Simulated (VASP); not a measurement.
HoTeI:

```xyz
6
Lattice="5.6349 0.0000 0.0000 -2.8175 4.8800 0.0000 0.0000 0.0000 8.0086" Properties=species:S:1:pos:R:3 pbc="T T T"
Ho    0.0000    0.0000    4.0043
Ho    0.0000    0.0000    0.0000
Te    0.0000    3.2533    4.0043
Te    2.8175    1.6267    4.0043
I     0.0000    3.2533    0.0000
I     2.8175    1.6267    0.0000
```

The cell was built from a structure type or drawn by symmetry, and may not be a known phase.

- Program: VASP 6.6.1
- Task: relaxation of cell and atoms
- Functional: PBE
- Potentials or basis: VASP PAW PBE potentials, release 64 (Ho_3, Te, I), 4f in core
- Cutoff: 500 eV
- k mesh: 6 × 6 × 2
- Occupations: gaussian, width 0.1 eV
- Spin: no spin polarisation

At the start: pressure -0.1 GPa; volume 36.70 Å³/atom.

Task: How do energy, volume and symmetry change on relaxing?

Result: Over 5 steps the energy falls by 7.9 meV/atom and the volume is 38.02 Å³/atom (+3.6 %); space group P6/mmm (No. 191, to 0.1 Å) before and after.

The path:
```
step  energy change (eV)  largest force (eV/Å)  pressure (GPa)  volume (Å³)
   1              0.0000                0.0000           -0.08       220.22
   2             -0.0258                0.0000            0.63       219.60
   3             -0.0264                0.0000            0.78       219.47
   4             -0.0447                0.0000            0.30       224.71
   5             -0.0476                0.0000            0.02       228.12
```

Final structure:
```yaml
crystal:
  lattice:
    - [5.60213, 0.00000, 0.00000]
    - [-2.80106, 4.85158, 0.00000]
    - [0.00000, 0.00000, 8.39326]
  atoms:
    - { symbol: Ho, position: [0.00000, 0.00000, 0.50000] }
    - { symbol: Ho, position: [0.00000, 0.00000, 0.00000] }
    - { symbol: Te, position: [0.33333, 0.66667, 0.50000] }
    - { symbol: Te, position: [0.66667, 0.33333, 0.50000] }
    - { symbol: I, position: [0.33333, 0.66667, 0.00000] }
    - { symbol: I, position: [0.66667, 0.33333, 0.00000] }
```

Caveat: the k points lie up to 0.37 Å⁻¹ apart in the final cell; the run has no spin polarisation.

Time and hardware: the PBE cell relaxation behind this (6 atoms in its input) needed 3.6 min of wall time on one MPI rank of Intel Xeon 6975P-C (Granite Rapids). Launch command: `mpirun -np 1 vasp_std > vasp.out`. The host was shared with other jobs.
